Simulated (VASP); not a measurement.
HgTe, 6 atoms in the cell. The structure is trigonal, space group P3_121 (No. 152). Conventional cell: a = 4.722 Å, b = 4.722 Å, c = 10.337 Å, α = 90.00°, β = 90.00°, γ = 120.00°. Within 3.6 Å of Hg (site symmetry 2) lie 4 Te at 2.70 to 3.40 Å. Te (site symmetry 2) has 4 Hg at 2.70 to 3.40 Å within 3.6 Å.  This cell differs from its parent crystal: biaxial strain in the a-b plane: +1.0 %, then relaxed in part.

| Quantity | Value |
| --- | --- |
| Program | VASP 6.6.1 |
| Task | single point |
| Functional | r2SCAN |
| Potentials or basis | VASP PAW PBE potentials, release 64 (Hg, Te) |
| Cutoff | 520 eV |
| k mesh | 6 × 6 × 4 |
| Occupations | gaussian, width 0.02 eV |
| Spin | no spin polarisation |
| Dipole correction | no |
| Further INCAR settings | ALGO = Normal; EDIFF = 1e-07; NBANDS = 36 |

Potentials or basis: VASP PAW PBE potentials, release 64 (Hg, Te).

The run is started by

```bash
$ cat potpaw_PBE.64/Hg/POTCAR potpaw_PBE.64/Te/POTCAR > POTCAR
$ cp INCAR.step1 INCAR
$ mpirun -np 1 vasp_std > vasp.out
$ cp INCAR.step2 INCAR
$ mpirun -np 1 vasp_std > vasp.out
```

Hardware: 1 thread of Intel(R) Xeon(R) Platinum 8559C (Emerald Rapids), on a shared host.

Task: Estimate the wall time of this run.

Result: Wall time 7.2 min on 1 thread of Intel(R) Xeon(R) Platinum 8559C (Emerald Rapids), on a shared host, peak memory 0.43 GiB. Counts: k points 24.
